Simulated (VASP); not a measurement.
# K3Ge (Fm-3m) in VASP: further runs

Runs on K3Ge. Level: PBE. Tasks: single point, relaxation of the atoms.

Program: VASP 6.6.1. These are calculated values, not measurements. Logs are shortened: lines on timing, memory, paths and dates and some standing lists are left out, and cuts for length are marked.

### Step 1. The cell of the first run

The structure is cubic, space group Fm-3m (No. 225). Conventional cell: a = 8.622 Å, b = 8.622 Å, c = 8.622 Å, α = 90.00°, β = 90.00°, γ = 90.00°. K (site symmetry -43m) has 10 K at 3.73 to 4.31 Å and 4 Ge at 3.73 Å within 4.9 Å. Within 4.9 Å of K (site symmetry m-3m) lie 8 K at 3.73 Å and 6 Ge at 4.31 Å. Within 4.9 Å of Ge (site symmetry m-3m) lie 14 K at 3.73 to 4.31 Å.

### Step 2. Single point, PBE

The input, INCAR:

```
SYSTEM = K3Ge
PREC     = Accurate       ! precision mode
ENCUT    = 500            ! plane-wave cutoff, eV
EDIFF    = 1E-6           ! SCF threshold, eV
ISMEAR   = 1              ! smearing method
SIGMA    = 0.1            ! smearing width, eV
LREAL    = .False.        ! projectors in reciprocal space
LASPH    = .True.         ! aspherical terms in the spheres
NELM     = 120            ! most SCF steps
ALGO     = Normal         ! electronic algorithm
ISIF     = 2              ! what is computed and relaxed
LWAVE    = .False.        ! write WAVECAR
LCHARG   = .False.        ! write CHGCAR
GGA      = PE             ! functional
NBANDS   = 28             ! bands
GGA_COMPAT= .False.
```

The input, KPOINTS:

```
regular mesh
0
Gamma
  4 4 4
  0 0 0
```

The input, POSCAR:

```
K3Ge
1.0
    0.0000000000      4.3110110000      4.3110110000
    4.3110110000      0.0000000000      4.3110110000
    4.3110110000      4.3110110000      0.0000000000
K Ge
3 1
Direct
    0.2500000000      0.2500000000      0.2500000000
    0.7500000000      0.7500000000      0.7500000000
    0.5000000000      0.5000000000      0.5000000000
    0.0000000000      0.0000000000      0.0000000000
```

Potentials or basis: VASP PAW PBE potentials, release 64 (K_sv, Ge_d).

Command:

```sh
> cat potpaw_PBE.64/K_sv/POTCAR potpaw_PBE.64/Ge_d/POTCAR > POTCAR
> mpirun -np 1 vasp_std > vasp.out
```

OUTCAR:

```text
SYSTEM = K3Ge
   PREC = Accurate
   ENCUT = 500
   EDIFF = 1E-6
   ISMEAR = 1
   LREAL = .False.
   LASPH = .True.
   NELM = 120
   ISIF = 2
   GGA = PE

 ion  position               nearest neighbor table
   1  0.250  0.250  0.250-   3 3.73   3 3.73   3 3.73   3 3.73
   2  0.750  0.750  0.750-   3 3.73   3 3.73   3 3.73   3 3.73
   3  0.500  0.500  0.500-   1 3.73   1 3.73   1 3.73   2 3.73   2 3.73   2 3.73   2 3.73   1 3.73

   4  0.000  0.000  0.000-

  LATTYP: Found a face centered cubic cell.
 ALAT       =     8.6220220000

  Lattice vectors:

 A1 = (   0.0000000000,   4.3110110000,   4.3110110000)
 A2 = (   4.3110110000,   0.0000000000,   4.3110110000)
 A3 = (   4.3110110000,   4.3110110000,   0.0000000000)

Analysis of symmetry for initial positions (statically):
=====================================================================
 Subroutine PRICEL returns:
 Original cell was already a primitive cell.

 Routine SETGRP: Setting up the symmetry group for a
 face centered cubic supercell.

 Subroutine GETGRP returns: Found 48 space group operations
 (whereof 48 operations were pure point group operations)
 out of a pool of 48 trial point group operations.

The static configuration has the point symmetry O_h .

Analysis of symmetry for dynamics (positions and initial velocities):
=====================================================================
 Subroutine PRICEL returns:
 Original cell was already a primitive cell.

 Routine SETGRP: Setting up the symmetry group for a
 face centered cubic supercell.

 Subroutine GETGRP returns: Found 48 space group operations
 (whereof 48 operations were pure point group operations)
 out of a pool of 48 trial point group operations.

The dynamic configuration has the point symmetry O_h .

 Subroutine INISYM returns: Found 48 space group operations
 (whereof 48 operations are pure point group operations),
 and found     1 'primitive' translations

----------------------------------------------------------------------------------------

                                     Primitive cell

  volume of cell :     160.2387

  direct lattice vectors                    reciprocal lattice vectors
     0.000000000  4.311011000  4.311011000    -0.115982075  0.115982075  0.115982075
     4.311011000  0.000000000  4.311011000     0.115982075 -0.115982075  0.115982075
     4.311011000  4.311011000  0.000000000     0.115982075  0.115982075 -0.115982075

  length of vectors
     6.096690224  6.096690224  6.096690224     0.200886846  0.200886846  0.200886846

  position of ions in fractional coordinates (direct lattice)
     0.250000000  0.250000000  0.250000000
     0.750000000  0.750000000  0.750000000
     0.500000000  0.500000000  0.500000000
     0.000000000  0.000000000  0.000000000

  ion indices of the primitive-cell ions
   primitive index   ion index
                 1           1
                 2           2
                 3           3
                 4           4

----------------------------------------------------------------------------------------

 KPOINTS: regular mesh

Automatic generation of k-mesh.
 Grid dimensions read from file:
 generate k-points for:    4    4    4

 Generating k-lattice:

  Cartesian coordinates                     Fractional coordinates (reciprocal lattice)
    -0.028995519  0.028995519  0.028995519     0.250000000  0.000000000  0.000000000
     0.028995519 -0.028995519  0.028995519     0.000000000  0.250000000  0.000000000
     0.028995519  0.028995519 -0.028995519     0.000000000  0.000000000  0.250000000

  Length of vectors
     0.050221712  0.050221712  0.050221712

  Shift w.r.t. Gamma in fractional coordinates (k-lattice)
     0.000000000  0.000000000  0.000000000

 Subroutine IBZKPT returns following result:
 ===========================================

 Found      8 irreducible k-points:

 Following reciprocal coordinates:
            Coordinates               Weight
  0.000000  0.000000  0.000000      1.000000
  0.250000  0.000000  0.000000      8.000000
  0.500000  0.000000  0.000000      4.000000
  0.250000  0.250000  0.000000      6.000000
  0.500000  0.250000  0.000000     24.000000
 -0.250000  0.250000  0.000000     12.000000
  0.500000  0.500000  0.000000      3.000000
 -0.250000  0.500000  0.250000      6.000000
   k-points           NKPTS =      8   k-points in BZ     NKDIM =      8   number of bands    NBANDS=     28
   number of dos      NEDOS =    301   number of ions     NIONS =      4
   total plane-waves  NPLWV = 110592
   dimension x,y,z NGX =    48 NGY =   48 NGZ =   48
   dimension x,y,z NGXF=    96 NGYF=   96 NGZF=   96
   ions per type =               3   1
   NGX,Y,Z   is equivalent  to a cutoff of  13.09, 13.09, 13.09 a.u.
   NGXF,Y,Z  is equivalent  to a cutoff of  26.18, 26.18, 26.18 a.u.
 SYSTEM =  K3Ge
   PREC   = accura    normal or accurate (medium, high low for compatibility)
   ISTART =      0    job   : 0-new  1-cont  2-samecut
   ICHARG =      2    charge: 1-file 2-atom 10-const
   ISPIN  =      1    spin polarized calculation?
   LNONCOLLINEAR =      F non collinear calculations
   LSORBIT =      F    spin-orbit coupling
   LASPH  =      T    aspherical Exc in radial PAW
   ENCUT  =  500.0 eV  36.75 Ry    6.06 a.u.  11.12 11.12 11.12*2*pi/ulx,y,z
   NELM   =    120;   NELMIN=  2; NELMDL= -5     # of ELM steps
   EDIFF  = 0.1E-05   stopping-criterion for ELM
   LREAL  =      F    real-space projection
   EDIFFG = 0.1E-04   stopping-criterion for IOM
   NSW    =      0    number of steps for IOM
   IBRION =     -1    ionic relax: 0-MD 1-quasi-New 2-CG
   NFREE  =      0    steps in history (QN), initial steepest desc. (CG)
   ISIF   =      2    stress and relaxation
   ISYM   =      2    0-nonsym 1-usesym 2-fastsym
   POTIM  = 0.5000    time-step for ionic-motion
   TEBEG  =    0.0;   TEEND  =   0.0 temperature during run
   PSTRESS=    0.0 pullay stress
   NELECT =      41.0000    total number of electrons
   NUPDOWN=      -1.0000    fix difference up-down
   EMIN   =  10.00;   EMAX   =-10.00  energy-range for DOS
   EFERMI =   0.00;   METHOD = LEGACY
   ISMEAR =     1;   SIGMA  =   0.10  broadening in eV -4-tet -1-fermi 0-gaus
   EFERMI_NEDOS =   21; number of points for ismear=-14 and -15
   IALGO  =     38    algorithm
   IMIX   =      4    mixing-type and parameters
     AMIX     =   0.40;   BMIX     =  1.00
     AMIX_MAG =   1.60;   BMIX_MAG =  1.00
  volume/ion in A,a.u.               =      40.06       270.34
  Fermi-wavevector in a.u.,A,eV,Ry     =   1.039315  1.964020 14.696668  1.080175
  Thomas-Fermi vector in A             =   2.173839
   LORBIT       =      0    0 simple, 1 ext, 2 COOP (PROOUT), +10 PAW based schemes
   GGA     = PE    functional components
   LHFCALC =     F    Hartree Fock is set to
   AEXX    =    0.0000 exact exchange contribution
   IVDW    =     0    specifies the selected vdW correction
   LEPSILON=     F    determine dielectric tensor
   LRPA    =     F    only Hartree local field effects (RPA)
 non-spin polarized calculation
 Methfessel and Paxton  Order N= 1 SIGMA  =   0.10
  energy-cutoff  :      500.00
  volume of cell :      160.24
 maximum number of plane-waves:      4092
 NGX is ok and might be reduce to    48

 number of electron      41.0000012 magnetization

 Free energy of the ion-electron system (eV)
  ---------------------------------------------------
  ext. energy  EPLUGINS =         0.00000000
  ---------------------------------------------------
  free energy    TOTEN  =        -7.07203215 eV

  energy without entropy =       -7.04528976  energy(sigma->0) =       -7.06311802

 E-fermi :   0.9067     XC(G=0):  -7.3967

 val. band max:        0.8804750377   @ k =   0.0000   0.0000   0.0000
 cond. band min:       0.9232096317   @ k =   0.2500   0.0000   0.0000
 fundamental gap:      0.0427345940
 Fermi energy:         0.9067168097

 k-point     1 :       0.0000    0.0000    0.0000
  band No.  band energies     occupation
      1     -31.0513      2.00000
      2     -30.2363      2.00000
      3     -30.2247      2.00000
      4     -22.6981      2.00000
      5     -22.6981      2.00000
      6     -22.6981      2.00000
[... 20 lines left out ...]
     27       4.0751      0.00000
     28       5.7993      0.00000

 k-point     2 :       0.2500    0.0000    0.0000
  band No.  band energies     occupation
      1     -31.0508      2.00000
      2     -30.2350      2.00000
      3     -30.2266      2.00000
      4     -22.6981      2.00000
      5     -22.6981      2.00000
      6     -22.6980      2.00000
[... 20 lines left out ...]
     27       4.2391      0.00000
     28       4.7945      0.00000

 k-point     3 :       0.5000    0.0000    0.0000
  band No.  band energies     occupation
      1     -31.0503      2.00000
      2     -30.2312      2.00000
      3     -30.2308      2.00000
      4     -22.6981      2.00000
      5     -22.6981      2.00000
      6     -22.6980      2.00000
[... 20 lines left out ...]
     27       4.5472      0.00000
     28       5.1062      0.00000

 k-point     4 :       0.2500    0.2500    0.0000
  band No.  band energies     occupation
      1     -31.0507      2.00000
      2     -30.2349      2.00000
      3     -30.2268      2.00000
      4     -22.6981      2.00000
      5     -22.6981      2.00000
      6     -22.6980      2.00000
[... 20 lines left out ...]
     27       4.5437      0.00000
     28       5.5321      0.00000

 k-point     5 :       0.5000    0.2500    0.0000
  band No.  band energies     occupation
      1     -31.0501      2.00000
      2     -30.2326      2.00000
      3     -30.2296      2.00000
      4     -22.6981      2.00000
      5     -22.6981      2.00000
      6     -22.6980      2.00000
[... 20 lines left out ...]
     27       5.0018      0.00000
     28       5.0343      0.00000

 k-point     6 :      -0.2500    0.2500    0.0000
  band No.  band energies     occupation
      1     -31.0503      2.00000
      2     -30.2330      2.00000
      3     -30.2290      2.00000
      4     -22.6981      2.00000
      5     -22.6981      2.00000
      6     -22.6980      2.00000
[... 20 lines left out ...]
     27       4.6795      0.00000
     28       4.9686      0.00000

 k-point     7 :       0.5000    0.5000    0.0000
  band No.  band energies     occupation
      1     -31.0500      2.00000
      2     -30.2334      2.00000
      3     -30.2290      2.00000
      4     -22.6981      2.00000
      5     -22.6981      2.00000
      6     -22.6980      2.00000
[... 20 lines left out ...]
     27       5.1523      0.00000
     28       5.2270      0.00000

 k-point     8 :      -0.2500    0.5000    0.2500
  band No.  band energies     occupation
      1     -31.0500      2.00000
      2     -30.2312      2.00000
      3     -30.2312      2.00000
      4     -22.6981      2.00000
      5     -22.6980      2.00000
      6     -22.6980      2.00000
[... 20 lines left out ...]
     27       5.1141      0.00000
     28       5.1217      0.00000

------------------------ aborting loop because EDIFF is reached ----------------------------------------

  FORCE on cell =-STRESS in cart. coord.  units (eV):
  Direction    XX          YY          ZZ          XY          YZ          ZX
  --------------------------------------------------------------------------------------
  -------------------------------------------------------------------------------------
  Total        0.0317127      0.0317127      0.0317127     -0.0000000     -0.0000000      0.0000000
  in kB        0.3170851      0.3170851      0.3170851     -0.0000000     -0.0000000      0.0000000
  external PRESSURE =       0.3170851 kB  Pullay stress =       0.0000000 kB

 VOLUME and BASIS-vectors are now :
 -----------------------------------------------------------------------------
  energy-cutoff  :      500.00
  volume of cell :      160.24
      direct lattice vectors                 reciprocal lattice vectors
     0.000000000  4.311011000  4.311011000    -0.115982075  0.115982075  0.115982075
     4.311011000  0.000000000  4.311011000     0.115982075 -0.115982075  0.115982075
     4.311011000  4.311011000  0.000000000     0.115982075  0.115982075 -0.115982075

 POSITION                                       TOTAL-FORCE (eV/Angst)
 -----------------------------------------------------------------------------------
      2.15551      2.15551      2.15551         0.000000      0.000000      0.000000
      6.46652      6.46652      6.46652        -0.000000     -0.000000     -0.000000
      4.31101      4.31101      4.31101        -0.000000     -0.000000      0.000000
      0.00000      0.00000      0.00000        -0.000000     -0.000000      0.000000
 -----------------------------------------------------------------------------------
    total drift:                               -0.000000     -0.000000     -0.000000

  FREE ENERGIE OF THE ION-ELECTRON SYSTEM (eV)
  ---------------------------------------------------
  free  energy   TOTEN  =        -7.0720321513 eV

  energy  without entropy=       -7.0452897650  energy(sigma->0) =       -7.06311802
```

Wall time 96 s (1 thread of Intel Xeon 8481C, shared host); peak memory 0.31 GiB.

Results:

- Free energy: -7.0720 eV
- Pressure: 0.0 GPa
- Band gap on the k mesh: zero (an odd number of electrons rules out a gap without spin polarisation)

Levels at points of the mesh, in eV from the Fermi level:
| k point | band 18 | band 19 | band 20 | band 21 | band 22 | band 23 | band 24 | band 25 |
| --- | --- | --- | --- | --- | --- | --- | --- | --- |
| (0.00, 0.00, 0.00) | -6.91 | -0.03 | 0.08 | 0.08 | 0.08 | 2.47 | 2.47 | 3.17 |
| (0.50, 0.00, 0.00) | -6.75 | -1.33 | -0.04 | -0.04 | 1.74 | 2.94 | 2.94 | 2.98 |
| (0.50, 0.50, 0.00) | -6.72 | -1.11 | -0.03 | -0.03 | 0.98 | 1.66 | 3.66 | 4.03 |

### Step 3. Relaxation of the atoms, PBE, collinear spin

The input, INCAR:

```
SYSTEM = K3Ge
PREC = Accurate
ENCUT = 450
EDIFF = 1E-7
ISMEAR = 0
SIGMA = 0.1
LREAL = .FALSE.
LASPH = .TRUE.
NELM = 200
ALGO = Normal
ISIF = 2
LWAVE = .FALSE.
LCHARG = .FALSE.
ISPIN = 2
MAGMOM = 0 0 0 0.69
LORBIT = 11
GGA = PE
IBRION = 2
NSW = 25
EDIFFG = -0.08
NELECT = 41.5
GGA_COMPAT = .FALSE.
NELMIN = 4
```

The input, KPOINTS:

```
regular mesh
0
G
  1 1 1
  0 0 0
```

POSCAR is that of step 2.

Potentials or basis: VASP PAW PBE potentials, release 64 (K_sv, Ge_d).

Command:

```sh
> cat potpaw_PBE.64/K_sv/POTCAR potpaw_PBE.64/Ge_d/POTCAR > POTCAR
> mpirun -np 1 vasp_gam > vasp.out
```

Wall time 41 s (1 thread of Intel Xeon (Emerald Rapids), shared host); peak memory 0.29 GiB.

The run converged. Its results:

```
Free energy                                           : -4.8275 eV
Net moment                                            : 2.50 μB per cell
Site moments                                          : K +0.03, +0.01 (each value once); Ge +0.70 μB
Valence electrons inside the program's atomic spheres : K 7.57, 7.56 (each value once); Ge 12.26
```

Final structure:
```xyz
4
Lattice="0.0000 4.3110 4.3110 4.3110 0.0000 4.3110 4.3110 4.3110 0.0000" Properties=species:S:1:pos:R:3 pbc="T T T"
K     2.1555    2.1555    2.1555
K     6.4665    6.4665    6.4665
K     4.3110    4.3110    4.3110
Ge    0.0000    0.0000    0.0000
```

Levels at points of the mesh, in eV from the Fermi level:
Spin up:
```csv
k point,band 19,band 20,band 21,band 22,band 23,band 24,band 25
"(0.00, 0.00, 0.00)",-1.25,-1.25,-1.25,-0.96,1.54,1.54,2.27
```
Spin down:
```
           k point  band 15  band 16  band 17  band 18  band 19  band 20  band 21  band 22  band 23  band 24
(0.00, 0.00, 0.00)   -15.39   -15.39   -15.39    -6.89    -0.77     0.07     0.07     0.07     1.85     1.85
```

Caveat: the k points lie up to 1.26 Å⁻¹ apart, too coarse for converged energies, forces and pressures; the cell carries a net charge on a neutralising background, which shifts energy and pressure; the cell is charged against a uniform background, so pressure and absolute levels hang on convention; the relaxation stopped at its first step, so nothing moved.

### Step 4. Single point, PBE, collinear spin

The input, INCAR:

```
PREC = Accurate
ENCUT = 500
EDIFF = 1E-6
ISMEAR = 0
SIGMA = 0.1
LREAL = False
LASPH = True
NELM = 200
ALGO = Normal
ISIF = 2
LWAVE = False
LCHARG = True
ISPIN = 2
MAGMOM = 0 0 0 0.69
LORBIT = 11
GGA = PE
LELF = True
LVHAR = True
NBANDS = 32
GGA_COMPAT = False
```

The input, KPOINTS:

```
Automatic mesh
0
Gamma
  1 1 1
```

POSCAR is that of step 3.

Command:

```sh
> cat potpaw_PBE.64/K_sv/POTCAR potpaw_PBE.64/Ge_d/POTCAR > POTCAR
> mpirun -np 1 vasp_gam > vasp.out
```

It took 46 s on 1 thread of Intel Xeon (Emerald Rapids), shared host; peak memory 0.38 GiB.

Results (log left out):

```
Free energy                                           : -5.6415 eV
Pressure                                              : 4.6 GPa
Net moment                                            : 3.00 μB per cell
Site moments                                          : K +0.04, +0.01 (each value once); Ge +0.89 μB
Valence electrons inside the program's atomic spheres : K 7.55; Ge 12.22
```

Levels at points of the mesh, in eV from the Fermi level:
Spin up:
```
           k point  band 18  band 19  band 20  band 21  band 22  band 23  band 24  band 25  band 26  band 27
(0.00, 0.00, 0.00)    -8.37    -1.29    -1.29    -1.29    -0.64     1.87     1.87     2.63     2.63     2.63
```
Spin down:
| k point | band 17 | band 18 | band 19 | band 20 | band 21 | band 22 |
| --- | --- | --- | --- | --- | --- | --- |
| (0.00, 0.00, 0.00) | -15.04 | -6.68 | -0.44 | 0.45 | 0.45 | 0.45 |

Caveat: the k points lie up to 1.26 Å⁻¹ apart, too coarse for converged energies, forces and pressures.

[end of part 1 of 2]

The gap in the log of VASP goes by the Fermi energy; the results here count the filled bands.